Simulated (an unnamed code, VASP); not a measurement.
# Al: VASP beside the unnamed code

POSCAR

```
Al
1.0
    0.0000000000      1.9046381017      2.2855657221
    1.9046381017      0.0000000000      2.2855657221
    1.9046381017      1.9046381017      0.0000000000
Al
1
Direct
    0.0000000000      0.0000000000      0.0000000000
```

The input INCAR.step1:

```
SYSTEM = Al
ALGO = Normal
EDIFF = 1E-4
ENCUT = 520
GGA = PE
ISMEAR = 0
LASPH = .TRUE.
LCHARG = .FALSE.
LREAL = .FALSE.
LWAVE = .TRUE.
NBANDS = 8
NELM = 60
PREC = Accurate
SIGMA = 0.2
```

File INCAR.step2:

```
SYSTEM = Al
ALGO = Normal
EDIFF = 1E-7
ENCUT = 520
ISIF = 2
ISMEAR = 0
ISTART = 1
LASPH = .TRUE.
LCHARG = .TRUE.
LELF = .TRUE.
LMIXTAU = .TRUE.
LREAL = .FALSE.
LVHAR = .TRUE.
LWAVE = .FALSE.
METAGGA = R2SCAN
NBANDS = 8
NELM = 60
PREC = Accurate
SIGMA = 0.2
```

The input KPOINTS:

```
k-points
0
G
  22 22 22
  0 0 0
```

Input for the unnamed code:

```yaml
crystal:
  lattice:
    - [0.0, 1.9046381017, 2.2855657221]
    - [1.9046381017, 0.0, 2.2855657221]
    - [1.9046381017, 1.9046381017, 0.0]
  atoms:
    - { symbol: Al, position: [0.0, 0.0, 0.0] }
basis:
  ecutwfc: 500
kpoints:
  mp_grid: { grid: [22, 22, 22] }
hamiltonian:
  xc: r2scan
scf:
  occupations: { method: gaussian, width: 0.2 }
output:
  forces: true
  stress: true
  eigenvalues: true
```

Alike in both runs: task single point; functional r2SCAN; k mesh 22 × 22 × 22; occupations gaussian, width 0.2 eV; no spin polarisation.

```csv
,VASP,unnamed code
version,VASP 6.6.1,unnamed code
potentials or method,"VASP PAW PBE potentials, release 64 (Al)","scalar-relativistic, plane waves, PAW"
plane-wave cutoff (eV),520,500
valence electrons in the cell,3,3
```

VASP gave:

| Item | Value |
| --- | --- |
| gap on the k mesh at the Fermi level (eV) | none |
| pressure (GPa) | -0.9 |
| traceless stress, the component that is largest in VASP (GPa) | -9.55 |

**Question.** Which values does the unnamed code return?

**Answer.** gap on the k mesh at the Fermi level (eV): none; pressure (GPa): -0.6; traceless stress, the component that is largest in VASP (GPa): -9.57.

VASP's potentials were made for PBE, not for r2SCAN. A gap of «none» marks a metal or a gap that the smearing closes. The functional is the same, so the differences come from potentials, cutoffs and numerics.

Run times:

|  | VASP | unnamed code |
| --- | --- | --- |
| wall time | not given | 18 s |
| run on | 1 core | 1 thread |
| processor | AMD EPYC 9R45 (Zen 5) | Intel Xeon at 2.5 GHz (Skylake/Cascade Lake) |
| launch command | `mpirun -np 1 vasp_std > vasp.out` | `dft run input.yaml --threads 1 --pin off --max-ram 2560MiB --backend cpu --events-out ev --progress --plain --runs-dir out` |

Each run was timed once on a host shared with other jobs, which can slow it. A run may also have computed things that aren't shown. The unnamed code was a development build. These times show the scale of the cost.
